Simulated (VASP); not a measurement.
The system is ScPd3.

```
Sc Pd
1.0
     3.98200    0.00000    0.00000
     0.00000    3.98200    0.00000
     0.00000    0.00000    3.98200
Sc Pd
1 3
Direct
  0.00000 0.00000 0.00000
  0.00000 0.50000 0.50000
  0.50000 0.00000 0.50000
  0.50000 0.50000 0.00000
```

Base run:

- Program: VASP 6.6.1
- Functional: LDA
- Potentials or basis: VASP PAW LDA potentials, release 64 (Sc_sv, Pd)
- Cutoff: 500 eV
- k mesh: 5 × 5 × 5
- Occupations: fermi-dirac, width 0.5 eV
- Spin: no spin polarisation

Its results: band gap on the k mesh zero (an odd number of electrons rules out a gap without spin polarisation); pressure -6.9 GPa.

Task: The run is repeated on the same cell with these changes: occupations from fermi-dirac, width 0.5 eV to fermi-dirac, width 0.1 eV. What comes out?

Result: Band gap on the k mesh zero (an odd number of electrons rules out a gap without spin polarisation); pressure -9.6 GPa.

Caveats: the cell stands under tension; so wide a smearing shifts energies and pressures (at least some runs).

Timing: two timed runs behind this (LDA single point; inputs of 4 atoms) took 17 s of wall time each, on one MPI rank of Intel Xeon (Emerald Rapids). Launch command: `mpirun -np 1 vasp_std > vasp.out`. The hosts were shared with other jobs, which can slow a run.
